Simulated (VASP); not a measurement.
The system is MgF2.

```xyz
6
Lattice="4.6367 0.0000 0.0000 0.0000 4.6367 0.0000 0.0000 0.0000 3.0259" Properties=species:S:1:pos:R:3 pbc="T T T"
Mg    0.0000    0.0000    0.0000
Mg    2.3183    2.3183    1.5130
F     1.4040    1.4040    0.0000
F     0.9143    3.7223    1.5130
F     3.2327    3.2327    0.0000
F     3.7223    0.9143    1.5130
```

```yaml
Program: VASP 6.6.1
Task: relaxation of cell and atoms
Functional: PBE
Potentials_or_basis: VASP PAW PBE potentials, release 64 (Mg_sv, F)
Cutoff: 840 eV
k_mesh: 6 × 6 × 10
Occupations: gaussian, width 0.05 eV
Spin: no spin polarisation
```

At the start: pressure 5.1 GPa; volume 10.84 Å³/atom.

**Question.** Where does the relaxation end?

**Answer.** Over 5 steps the energy falls by 8.4 meV/atom and the volume is 11.37 Å³/atom (+4.8 %); space group P4_2/mnm (No. 136, to 0.1 Å) before and after.

The path:
```tsv
step	energy change (eV)	largest force (eV/Å)	pressure (GPa)	volume (Å³)
1	0.0000	0.0478	5.11	65.05
2	-0.0490	0.0657	-0.31	68.36
3	-0.0492	0.0595	-0.01	68.15
4	-0.0498	0.0332	-0.01	68.17
5	-0.0501	0.0030	-0.01	68.20
```

Final structure:
```cif
data_structure
_symmetry_space_group_name_H-M 'P 1'
_symmetry_Int_Tables_number 1
_cell_length_a 4.6960
_cell_length_b 4.6960
_cell_length_c 3.0926
_cell_angle_alpha 90.000
_cell_angle_beta 90.000
_cell_angle_gamma 90.000
_cell_volume 68.20
loop_
_atom_site_label
_atom_site_type_symbol
_atom_site_fract_x
_atom_site_fract_y
_atom_site_fract_z
_atom_site_occupancy
Mg1 Mg 0.00000 0.00000 0.00000 1
Mg2 Mg 0.50000 0.50000 0.50000 1
F1 F 0.30347 0.30347 0.00000 1
F2 F 0.19653 0.80347 0.50000 1
F3 F 0.69653 0.69653 0.00000 1
F4 F 0.80347 0.19653 0.50000 1
```

The PBE cell relaxation behind this (6 atoms in its input) took 3.8 min on one MPI rank of Intel Xeon 6975P-C (Granite Rapids). Launch command: `mpirun -np 1 vasp_std > vasp.out`. The host was shared, so the time is rough.
